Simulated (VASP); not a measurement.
Input of a VASP 6.6.1 run:

The input INCAR:

```
  ALGO = Normal
  EDIFF = 1E-6
  ENCUT = 600
  GGA = PE
  GGA_COMPAT = False
  ISIF = 2
  ISMEAR = 0
  LASPH = True
  LCHARG = False
  LREAL = False
  LWAVE = False
  NBANDS = 56
  NELM = 120
  PREC = Accurate
  SIGMA = 0.1
```

KPOINTS

```
k-points
0
Gamma
  3 3 1
```

POSCAR

```
MgZn2Te3
1.0
    4.4330759310      0.0000000289      0.0000000000
   -2.2165379905      3.8391563587      0.0000000000
    0.0000000000      0.0000000000     21.9772526000
Mg Zn Te
2 4 6
Direct
    0.3333333333      0.6666666667      0.0023200000
    0.6666666667      0.3333333333      0.5023200000
    0.3333333333      0.6666666667      0.3326630000
    0.3333333333      0.6666666667      0.6711030000
    0.6666666667      0.3333333333      0.1711030000
    0.6666666667      0.3333333333      0.8326630000
    0.3333333333      0.6666666667      0.1310580000
    0.3333333333      0.6666666667      0.4546270000
    0.3333333333      0.6666666667      0.7932300000
    0.6666666667      0.3333333333      0.2932300000
    0.6666666667      0.3333333333      0.6310580000
    0.6666666667      0.3333333333      0.9546270000
```

Potentials or basis: VASP PAW PBE potentials, release 64 (Mg, Zn, Te).

The run is started by

```console
$ cat potpaw_PBE.64/Mg/POTCAR potpaw_PBE.64/Zn/POTCAR potpaw_PBE.64/Te/POTCAR > POTCAR
$ mpirun -np 1 vasp_std > vasp.out
```

Task: Estimate the band gap on the k mesh.

Result: 1.21 eV.

Task: Predict the pressure.

Result: 0.5 GPa.

Task: What does it give for the largest force?

Result: 0.063 eV/Å.

Forces on the atoms (eV/Å):
```
Mg   0.000  0.000  0.020
Mg   0.000  0.000  0.020
Zn   0.000  0.000  0.044
Zn   0.000  0.000  0.055
Zn   0.000  0.000  0.055
Zn   0.000  0.000  0.044
Te   0.000  0.000 -0.059
Te   0.000  0.000  0.004
Te   0.000  0.000 -0.063
Te   0.000  0.000 -0.063
Te   0.000  0.000 -0.059
Te   0.000  0.000  0.004
```

Caveat: the k points lie up to 0.55 Å⁻¹ apart; spin-orbit coupling is left out, which moves the levels of the heavy elements.

Cost: the PBE single point behind this (12 atoms in its input) took 4 min (wall time) on one MPI rank of AMD EPYC 9755. The host was shared with other jobs, which can slow a run.
